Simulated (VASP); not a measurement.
# TiS2 (P-3m1) in VASP: further runs

Runs on TiS2. Level: LDA+U. Tasks: single point.

All numbers are computed with VASP 6.6.1; they aren't measurements. Logs are shortened: lines on timing, memory, paths and dates and some standing lists are left out, and cuts for length are marked.

### Step 1. The cell of the first run

Symmetry: P-3m1, No. 164, trigonal system. Conventional cell: a = 3.435 Å, b = 3.435 Å, c = 5.733 Å, α = 90.00°, β = 90.00°, γ = 120.00°. Within 3.2 Å of Ti (site symmetry -3m) lie 6 S at 2.45 Å. Within 3.2 Å of S (site symmetry 3m) lie 3 Ti at 2.45 Å.

### Step 2. Single point, LDA+U

INCAR

```
SYSTEM = TiS2
ALGO     = Normal         ! electronic algorithm
EDIFF    = 1E-6           ! SCF threshold, eV
ENCUT    = 500            ! plane-wave cutoff, eV
GGA_COMPAT= .False.      
ISIF     = 2              ! what is computed and relaxed
ISMEAR   = -1             ! smearing method
LASPH    = .True.         ! aspherical terms in the spheres
LCHARG   = .True.         ! write CHGCAR
LDAU     = .True.         ! DFT+U
LDAUJ    = 0 0          
LDAUL    = 2 -1           ! shell
LDAUPRINT= 1            
LDAUTYPE = 2            
LDAUU    = 2 0            ! U, eV
LELF     = .True.         ! ELF
LMAXMIX  = 4              ! l up to which the mixer works
LREAL    = .False.        ! projectors in reciprocal space
LVHAR    = .True.       
LWAVE    = .False.        ! write WAVECAR
NBANDS   = 19             ! bands
NELM     = 200            ! most SCF steps
PREC     = Accurate       ! precision mode
SIGMA    = 0.1            ! smearing width, eV
```

KPOINTS

```
k-points
0
Gamma
  7 7 4
  0 0 0
```

POSCAR

```
TiS2
1.0
    3.4345966850      0.0000000000      0.0000000000
   -1.7172983425      2.9744483054      0.0000000000
    0.0000000000      0.0000000000      5.7327163309
Ti S
1 2
Direct
    0.0000000000      0.0000000000      0.0000000000
    0.3333333333      0.6666666667      0.2500000000
    0.6666666667      0.3333333333      0.7500000000
```

Potentials or basis: VASP PAW LDA potentials, release 64 (Ti_sv, S).

Started as:

```
$ cat potpaw_LDA.64/Ti_sv/POTCAR potpaw_LDA.64/S/POTCAR > POTCAR
$ mpirun -np 1 vasp_std > vasp.out
```

OUTCAR:

```text
SYSTEM = TiS2
   EDIFF = 1E-6
   ENCUT = 500
   ISIF = 2
   ISMEAR = -1
   LASPH = .True.
   LREAL = .False.
   NELM = 200
   PREC = Accurate

 ion  position               nearest neighbor table
   1  0.000  0.000  0.000-   2 2.45   3 2.45   3 2.45   2 2.45   3 2.45   2 2.45
   2  0.333  0.667  0.250-   1 2.45   1 2.45   1 2.45
   3  0.667  0.333  0.750-   1 2.45   1 2.45   1 2.45

  LATTYP: Found a hexagonal cell.
 ALAT       =     3.4345966850
 C/A-ratio  =     1.6691090270

  Lattice vectors:

 A1 = (   3.4345966850,   0.0000000000,   0.0000000000)
 A2 = (  -1.7172983425,   2.9744483054,   0.0000000000)
 A3 = (   0.0000000000,   0.0000000000,   5.7327163309)

Analysis of symmetry for initial positions (statically):
=====================================================================
 Subroutine PRICEL returns:
 Original cell was already a primitive cell.

 Routine SETGRP: Setting up the symmetry group for a
 hexagonal supercell.

 Subroutine GETGRP returns: Found 12 space group operations
 (whereof 12 operations were pure point group operations)
 out of a pool of 24 trial point group operations.

The static configuration has the point symmetry D_3d.

Analysis of symmetry for dynamics (positions and initial velocities):
=====================================================================
 Subroutine PRICEL returns:
 Original cell was already a primitive cell.

 Routine SETGRP: Setting up the symmetry group for a
 hexagonal supercell.

 Subroutine GETGRP returns: Found 12 space group operations
 (whereof 12 operations were pure point group operations)
 out of a pool of 24 trial point group operations.

The dynamic configuration has the point symmetry D_3d.

 Subroutine INISYM returns: Found 12 space group operations
 (whereof 12 operations are pure point group operations),
 and found     1 'primitive' translations

----------------------------------------------------------------------------------------
[... 145 lines left out ...]
  0.0000 -0.0000  0.0969  0.0000  0.0000
 -0.0799 -0.0000  0.0000  0.2291 -0.0000
  0.0000 -0.0799  0.0000 -0.0000  0.1617

spin component  2

  0.1617 -0.0000  0.0000 -0.0799  0.0000
 -0.0000  0.2291 -0.0000 -0.0000 -0.0799
  0.0000 -0.0000  0.0969  0.0000  0.0000
 -0.0799 -0.0000  0.0000  0.2291 -0.0000
  0.0000 -0.0799  0.0000 -0.0000  0.1617

 occupancies and eigenvectors

  o =  0.0969  v =  0.0000  0.0000 -1.0000 -0.0000  0.0000  0.0000  0.0000  0.0000  0.0000  0.0000      0.0000  0.0000  0.0000  0.0000  0.0000  0.0000  0.0000  0.0000  0.0000  0.0000
  o =  0.0969  v =  0.0000  0.0000  0.0000  0.0000  0.0000  0.0000  0.0000 -1.0000 -0.0000  0.0000      0.0000  0.0000  0.0000  0.0000  0.0000  0.0000  0.0000  0.0000  0.0000  0.0000
  o =  0.1087  v =  0.0000  0.0000  0.0000  0.0000  0.0000 -0.8333  0.0000  0.0000 -0.5529  0.0000      0.0000  0.0000  0.0000  0.0000  0.0000  0.0000  0.0000  0.0000  0.0000  0.0000
  o =  0.1087  v = -0.8333  0.0000  0.0000 -0.5529  0.0000  0.0000  0.0000  0.0000  0.0000  0.0000      0.0000  0.0000  0.0000  0.0000  0.0000  0.0000  0.0000  0.0000  0.0000  0.0000
  o =  0.1087  v =  0.0000  0.0000  0.0000  0.0000  0.0000  0.0000 -0.5529 -0.0000 -0.0000 -0.8333      0.0000  0.0000  0.0000  0.0000  0.0000  0.0000  0.0000  0.0000  0.0000  0.0000
  o =  0.1087  v =  0.0000 -0.5529 -0.0000 -0.0000 -0.8333  0.0000  0.0000  0.0000  0.0000  0.0000      0.0000  0.0000  0.0000  0.0000  0.0000  0.0000  0.0000  0.0000  0.0000  0.0000
  o =  0.2822  v =  0.5529  0.0000  0.0000 -0.8333  0.0000  0.0000  0.0000  0.0000  0.0000  0.0000      0.0000  0.0000  0.0000  0.0000  0.0000  0.0000  0.0000  0.0000  0.0000  0.0000
  o =  0.2822  v =  0.0000  0.0000  0.0000  0.0000  0.0000  0.5529  0.0000  0.0000 -0.8333  0.0000      0.0000  0.0000  0.0000  0.0000  0.0000  0.0000  0.0000  0.0000  0.0000  0.0000
  o =  0.2822  v =  0.0000 -0.8333  0.0000  0.0000  0.5529  0.0000  0.0000  0.0000  0.0000  0.0000      0.0000  0.0000  0.0000  0.0000  0.0000  0.0000  0.0000  0.0000  0.0000  0.0000
  o =  0.2822  v =  0.0000  0.0000  0.0000  0.0000  0.0000  0.0000 -0.8333  0.0000  0.0000  0.5529      0.0000  0.0000  0.0000  0.0000  0.0000  0.0000  0.0000  0.0000  0.0000  0.0000

 number of electron      24.0000000 magnetization

 Free energy of the ion-electron system (eV)
  ---------------------------------------------------
  ext. energy  EPLUGINS =         0.00000000
  ---------------------------------------------------
  free energy    TOTEN  =       -20.48904589 eV

  energy without entropy =      -20.46768000  energy(sigma->0) =      -20.47836294

 E-fermi :   5.1518     XC(G=0): -10.3548

 val. band max:        5.0928482812   @ k =   0.0000   0.0000   0.0000
 cond. band min:       5.1795540496   @ k =   0.0000   0.0000   0.0000
 fundamental gap:      0.0867057683
 Fermi energy:         5.1518486654

 k-point     1 :       0.0000    0.0000    0.0000
  band No.  band energies     occupation
      1     -52.4065      2.00000
      2     -28.9904      2.00000
      3     -28.9558      2.00000
      4     -28.9558      2.00000
      5      -8.4881      2.00000
      6      -6.8301      2.00000
[... 505 lines left out ...]
      6      -6.6739      2.00000
[... 11 lines left out ...]
     18      10.8044      0.00000
     19      11.7015      0.00000

 [... further k-points ...]

------------------------ aborting loop because EDIFF is reached ----------------------------------------

  FORCE on cell =-STRESS in cart. coord.  units (eV):
  Direction    XX          YY          ZZ          XY          YZ          ZX
  --------------------------------------------------------------------------------------
  -------------------------------------------------------------------------------------
  Total       -2.2791204     -2.2791209     -1.9932632      0.0000000     -0.0000000     -0.0000000
  in kB      -62.3498231    -62.3498367    -54.5296372      0.0000000     -0.0000000     -0.0000000
  external PRESSURE =     -59.7430990 kB  Pullay stress =       0.0000000 kB

 VOLUME and BASIS-vectors are now :
 -----------------------------------------------------------------------------
  energy-cutoff  :      500.00
  volume of cell :       58.57
      direct lattice vectors                 reciprocal lattice vectors
     3.434596685  0.000000000  0.000000000     0.291155001  0.168098400  0.000000000
    -1.717298342  2.974448305  0.000000000     0.000000000  0.336196799  0.000000000
     0.000000000  0.000000000  5.732716331     0.000000000  0.000000000  0.174437377

 POSITION                                       TOTAL-FORCE (eV/Angst)
 -----------------------------------------------------------------------------------
      0.00000      0.00000      0.00000         0.000000      0.000000      0.000000
     -0.00000      1.98297      1.43318        -0.000000     -0.000000     -0.501545
      1.71730      0.99148      4.29954         0.000000      0.000000      0.501545
 -----------------------------------------------------------------------------------
    total drift:                               -0.000000     -0.000000     -0.000000

  FREE ENERGIE OF THE ION-ELECTRON SYSTEM (eV)
  ---------------------------------------------------
  free  energy   TOTEN  =       -20.4890458852 eV

  energy  without entropy=      -20.4676799991  energy(sigma->0) =      -20.47836294
```

OSZICAR:

```text
N       E                     dE             d eps       ncg     rms          rms(c)
DAV:   1     0.205930497754E+03    0.20593E+03   -0.11242E+04  1064   0.123E+03
DAV:   2    -0.445596286185E+01   -0.21039E+03   -0.20315E+03  1133   0.328E+02
DAV:   3    -0.240576902469E+02   -0.19602E+02   -0.19219E+02  1507   0.965E+01
DAV:   4    -0.248064798057E+02   -0.74879E+00   -0.74668E+00  1434   0.178E+01
DAV:   5    -0.248313071485E+02   -0.24827E-01   -0.24813E-01  1549   0.300E+00    0.143E+01
DAV:   6    -0.214697963695E+02    0.33615E+01   -0.29054E+01  1183   0.455E+01    0.104E+01
DAV:   7    -0.207945034912E+02    0.67529E+00   -0.15009E+01  1292   0.287E+01    0.582E+00
DAV:   8    -0.205917563240E+02    0.20275E+00   -0.32503E+00  1220   0.144E+01    0.316E+00
DAV:   9    -0.204883594776E+02    0.10340E+00   -0.76674E-01  1319   0.688E+00    0.569E-01
DAV:  10    -0.204904274205E+02   -0.20679E-02   -0.38129E-02  1291   0.134E+00    0.481E-01
DAV:  11    -0.204910590080E+02   -0.63159E-03   -0.32940E-03  1265   0.370E-01    0.376E-01
DAV:  12    -0.204890672733E+02    0.19917E-02   -0.64744E-03  1506   0.545E-01    0.114E-01
DAV:  13    -0.204890915284E+02   -0.24255E-04   -0.19897E-04  1214   0.100E-01    0.677E-02
DAV:  14    -0.204890451400E+02    0.46388E-04   -0.16371E-04  1494   0.902E-02    0.841E-03
DAV:  15    -0.204890458852E+02   -0.74515E-06   -0.51675E-06  1208   0.181E-02
   1 F= -.20489046E+02 E0= -.20478363E+02  d E =-.213659E-01
```

Wall time 27 s (1 thread of Intel Xeon Platinum 8375C at 2.90GHz (Ice Lake), shared host); peak memory 0.16 GiB.

What came out:

- Free energy: -20.4890 eV
- Pressure: -6.0 GPa
- Largest force: 0.502 eV/Å

Forces on the atoms (eV/Å):
```
Ti   0.000  0.000  0.000
S    0.000  0.000 -0.502
S    0.000  0.000  0.502
```

Stress tensor (GPa, compression positive):
```
-6.23  0.00  0.00
 0.00 -6.23  0.00
 0.00  0.00 -5.45
```

Levels at points of the mesh, in eV from the Fermi level:
```tsv
k point	band 10	band 11	band 12	band 13	band 14	band 15
(0.00, 0.00, 0.00)	-0.06	0.03	0.03	0.57	0.57	0.99
(0.00, 0.00, 0.50)	-2.49	-0.14	-0.14	0.56	0.56	1.53
```

Eigenvalues of the final occupation matrices:
| site | spin | trace | eigenvalues |
| --- | --- | --- | --- |
| site 1 d | 1 | 0.88 | 0.10 0.11 0.11 0.28 0.28 |
| site 1 d | 2 | 0.88 | 0.10 0.11 0.11 0.28 0.28 |

Caveat: the cell stands under tension; U without spin polarisation on a metal has little footing.

### Step 3. Single point, LDA+U

This run uses another cell than the first one, of 19.90 Å³/atom.

INCAR

```
PREC = Accurate ; ENCUT = 500
EDIFF = 1E-6 ; ISMEAR = -1
SIGMA = 0.1 ; LREAL = F
LASPH = T ; NELM = 200
ALGO = Normal ; ISIF = 2
LWAVE = F ; LCHARG = F
LMAXMIX = 4 ; LDAU = T
LDAUTYPE = 2 ; LDAUL = 2 -1
LDAUU = 2 0 ; LDAUJ = 0 0
LDAUPRINT = 1 ; NBANDS = 19
GGA_COMPAT = F
```

KPOINTS

```
regular mesh
0
Gamma
  7 7 4
```

POSCAR

```
TiS2
1.0
    3.4568998858      0.0000000000      0.0000000000
   -1.7284499429      2.9937634460      0.0000000000
    0.0000000000      0.0000000000      5.7699428048
Ti S
1 2
Direct
    0.0000000000      0.0000000000      0.0000000000
    0.3333333333      0.6666666667      0.2500000000
    0.6666666667      0.3333333333      0.7500000000
```

Potentials or basis: VASP PAW LDA potentials, release 64 (Ti_sv, S).

Started as:

```
$ cat potpaw_LDA.64/Ti_sv/POTCAR potpaw_LDA.64/S/POTCAR > POTCAR
$ mpirun -np 1 vasp_std > vasp.out
```

It took 29 s on 1 thread of Intel Xeon Platinum 8375C at 2.90GHz (Ice Lake), shared host; peak memory 0.16 GiB.

It converged, with:

```
Free energy   : -20.4405 eV
Pressure      : -7.6 GPa
Largest force : 0.697 eV/Å
```

Forces in eV/Å, atoms in the order of the input:
```
Ti   0.000  0.000  0.000
S    0.000  0.000 -0.697
S    0.000  0.000  0.697
```

Stress tensor (GPa, compression positive):
```
-7.86  0.00  0.00
 0.00 -7.86  0.00
 0.00  0.00 -7.12
```

Levels at points of the mesh, in eV from the Fermi level:
```tsv
k point	band 9	band 10	band 11	band 12	band 13	band 14	band 15	band 16
(0.00, 0.00, 0.00)	-2.69	-0.07	0.01	0.01	0.57	0.57	0.98	3.24
(0.00, 0.00, 0.50)	-2.64	-2.43	-0.15	-0.15	0.56	0.56	1.49	3.51
```

Eigenvalues of the final occupation matrices:
```tsv
site	spin	trace	eigenvalues
site 1 d	1	0.87	0.09 0.11 0.11 0.28 0.28
site 1 d	2	0.87	0.09 0.11 0.11 0.28 0.28
```

Caveat: the cell stands under tension; U without spin polarisation on a metal has little footing.

### Step 4. Single point, LDA+U

This run uses another cell than the first one, of 20.29 Å³/atom.

INCAR

```
SYSTEM = TiS2
ALGO = Normal
EDIFF = 1E-6
ENCUT = 500
GGA = CA
GGA_COMPAT = .FALSE.
ISIF = 2
ISMEAR = -1
LASPH = .TRUE.
LCHARG = .FALSE.
LDAU = .TRUE.
LDAUJ = 0 0
LDAUL = 2 -1
LDAUPRINT = 1
LDAUTYPE = 2
LDAUU = 2 0
LMAXMIX = 4
LREAL = .FALSE.
LWAVE = .FALSE.
NBANDS = 19
NELM = 200
PREC = Accurate
SIGMA = 0.1
```

KPOINTS

```
k-points
0
G
  7 7 4
  0 0 0
```

POSCAR

```
TiS2
1.0
    3.4789189501      0.0000000000      0.0000000000
   -1.7394594751      3.0128325171      0.0000000000
    0.0000000000      0.0000000000      5.8066950237
Ti S
1 2
Direct
    0.0000000000      0.0000000000      0.0000000000
    0.3333333333      0.6666666667      0.2500000000
    0.6666666667      0.3333333333      0.7500000000
```

Started as:

```
$ cat potpaw_LDA.64/Ti_sv/POTCAR potpaw_LDA.64/S/POTCAR > POTCAR
$ mpirun -np 1 vasp_std > vasp.out
```

Run time: 29 s. Hardware: 1 thread of Intel Xeon Platinum 8375C at 2.90GHz (Ice Lake), shared host; peak memory 0.17 GiB.

Results (log left out):

```
Free energy            : -20.3813 eV
Pressure               : -9.0 GPa
Largest force          : 0.880 eV/Å
Band gap on the k mesh : 0.12 eV (least direct gap 0.57 eV)
```

Forces on the atoms (eV/Å):
```
Ti   0.000  0.000  0.000
S    0.000  0.000 -0.880
S    0.000  0.000  0.880
```

Stress tensor (GPa, compression positive):
```
-9.28  0.00  0.00
 0.00 -9.28  0.00
 0.00  0.00 -8.52
```

Levels at points of the mesh, in eV from the valence-band top:
```csv
k point,band 10,band 11,band 12,band 13,band 14,band 15
"(0.00, 0.00, 0.00)",-0.07,0.00,0.00,0.57,0.57,0.97
"(0.00, 0.00, 0.50)",-2.37,-0.16,-0.16,0.55,0.55,1.44
```

Eigenvalues of the final occupation matrices:
```
    site  spin  trace               eigenvalues
site 1 d     1   0.86  0.09 0.10 0.10 0.28 0.28
site 1 d     2   0.86  0.09 0.10 0.10 0.28 0.28
```

Caveat: the cell stands under tension; an odd mesh through Γ misses points on the zone boundary, where band edges can lie.

### Step 5. Summary

```tsv
cell	pressure (GPa)	largest force (eV/Å)
a = 3.435, b = 3.435, c = 5.733 Å, angles 90.0, 90.0, 120.0°, 3 atoms	-6.0	0.50
a = 3.457, b = 3.457, c = 5.770 Å, angles 90.0, 90.0, 120.0°, 3 atoms	-7.6	0.70
a = 3.479, b = 3.479, c = 5.807 Å, angles 90.0, 90.0, 120.0°, 3 atoms	-9.0	0.88
```

Alike in all rows: task single point; level LDA+U; potentials or basis VASP PAW LDA potentials, release 64 (Ti_sv, S); no spin polarisation; Ti d U = 2.0 eV; k mesh 7 × 7 × 4; cutoff (eV) 500; smearing fermi-dirac 0.1 eV.

Caveats: the cell stands under tension; U without spin polarisation on a metal has little footing (at least some runs); an odd mesh through Γ misses points on the zone boundary, where band edges can lie (at least some runs).

Absolute energies hang on the potentials; compare differences alone.
